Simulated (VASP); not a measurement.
Wanted: the native input for a VASP 6.6.1 run.

```yaml
Task: single point
Functional: PBE
Potentials_or_basis: VASP PAW PBE potentials, release 64 (N, As, In_d)
Cutoff: 600 eV
k_mesh: 8 × 4 × 4
Occupations: fermi-dirac, width 0.02 eV
Spin: no spin polarisation
Dipole_correction: no
Further_INCAR_settings: ALGO = Normal; EDIFF = 1e-06; NBANDS = 46
```

The structure of In4AsN3 lies in POSCAR:

```
In4AsN3
1.0
    3.6795403486      0.0000000000      0.0000000000
    0.0000000000      3.7693556229      5.3170102697
    0.0000000000     -3.7693556229      5.3170102697
N As In
3 1 4
Direct
    0.0000000000      0.0000037036      0.0000037036
    0.5000000000     -0.0015842694      0.5008742399
    0.5000000000      0.5008742399     -0.0015842694
    0.0000000000      0.5060702532      0.5060702532
    0.5000000000      0.8753156697      0.8753156697
    0.0000000000      0.9129425151      0.3594143093
    0.0000000000      0.3594143093      0.9129425151
    0.5000000000      0.3469635787      0.3469635787
```

The input as run:

INCAR

```
SYSTEM = In4AsN3
ALGO     = Normal         ! electronic algorithm
EDIFF    = 1E-6           ! SCF threshold, eV
ENCUT    = 600            ! plane-wave cutoff, eV
GGA      = PE             ! functional
GGA_COMPAT= .FALSE.      
ISIF     = 2              ! what is computed and relaxed
ISMEAR   = -1             ! smearing method
LASPH    = .TRUE.         ! aspherical terms in the spheres
LCHARG   = .FALSE.        ! write CHGCAR
LREAL    = .FALSE.        ! projectors in reciprocal space
LWAVE    = .FALSE.        ! write WAVECAR
NBANDS   = 46             ! bands
NELM     = 120            ! most SCF steps
PREC     = Accurate       ! precision mode
SIGMA    = 0.02           ! smearing width, eV
```

KPOINTS

```
k-points
0
G
  8 4 4
  0 0 0
```

Potentials or basis: VASP PAW PBE potentials, release 64 (N, As, In_d).

Run with:

```console
$ cat potpaw_PBE.64/N/POTCAR potpaw_PBE.64/As/POTCAR potpaw_PBE.64/In_d/POTCAR > POTCAR
$ mpirun -np 1 vasp_std > vasp.out
```

It gave:

The pressure is 3.3 GPa. The largest force is 0.105 eV/Å. The band gap on the k mesh is zero (bands 36 and 37 overlap by 0.42 eV).

Caveat: the cell stands under pressure; semilocal functionals underestimate gaps, and a narrow one can read as zero; spin-orbit coupling is left out, which moves the levels of the heavy elements.

Wall time 7.3 min on 1 thread of Oxide Virtual Turin-like Processor (shared host), peak memory 0.39 GiB.
